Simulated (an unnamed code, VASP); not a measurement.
## One calculation of BP, two programs

File INCAR:

```
PREC = Accurate
ENCUT = 420
EDIFF = 1E-6
ISMEAR = 0
SIGMA = 0.02
LREAL = F
LASPH = T
NELM = 120
ALGO = Normal
ISIF = 2
LWAVE = F
LCHARG = T
LDIPOL = T
IDIPOL = 3
DIPOL = 0.5 0.5 0.500
LELF = T
LVHAR = T
LVACPOTAV = T
NBANDS = 11
GGA_COMPAT = F
NELMDL = -8
```

The input KPOINTS:

```
regular mesh
0
Gamma
  12 12 1
```

The input POSCAR:

```
BP
1.0
    2.9410000000      0.0000000000      0.0000000000
   -1.4705000000      2.5469807125      0.0000000000
    0.0000000000      0.0000000000     28.0000000000
B P
1 1
Direct
    0.3333333333      0.6666666667      0.5025535714
    0.6666666667      0.3333333333      0.4974464286
```

Input for the unnamed code:

```yaml
crystal:
  lattice:
    - [2.941, 0.0, 0.0]
    - [-1.4705, 2.5469807125, 0.0]
    - [0.0, 0.0, 28.0]
  atoms:
    - { symbol: B, position: [0.3333333333, 0.6666666667, 0.5025535714] }
    - { symbol: P, position: [0.6666666667, 0.3333333333, 0.4974464286] }
  periodic: [true, true, false]
basis:
  ecutwfc: 420
kpoints:
  mp_grid: { grid: [12, 12, 1] }
hamiltonian:
  xc: lda
scf:
  occupations: { method: gaussian, width: 0.02 }
output:
  forces: true
  stress: true
  eigenvalues: true
```

Alike in both runs: task single point; functional LDA; k mesh 12 × 12 × 1; occupations gaussian, width 0.02 eV; no spin polarisation.

```csv
,VASP,unnamed code
version,VASP 6.6.1,unnamed code
potentials or method,"VASP PAW LDA potentials, release 64 (B, P), cutoff 420 eV","scalar-relativistic, plane waves, PAW"
valence electrons in the cell,8,8
```

```tsv
	VASP	unnamed code	unnamed code less VASP
gap on the k mesh at the Fermi level (eV)	0.56	0.55	-0.014
least direct gap on the mesh (eV)	0.56	0.55	-0.014
rms of the force components (eV/Å)	0.029	0.025	-0.0045
```

LDA's correlation is that of Perdew and Zunger in VASP and of Perdew and Wang (1992) in the unnamed code. Atom by atom the forces differ by 0.004 eV/Å (rms over components).

Cost of the runs:

- unnamed code: 3.7 s of wall time on 1 thread of an Intel Xeon Platinum 8375C (Ice Lake), started by `dft run input.yaml --threads 1 --pin off --max-ram 3072MiB --backend cpu --events-out ev --progress --plain --runs-dir out`.

Each run was timed once on a shared host, so it is rough. A run may also have computed things that aren't shown. The unnamed code was a development build.
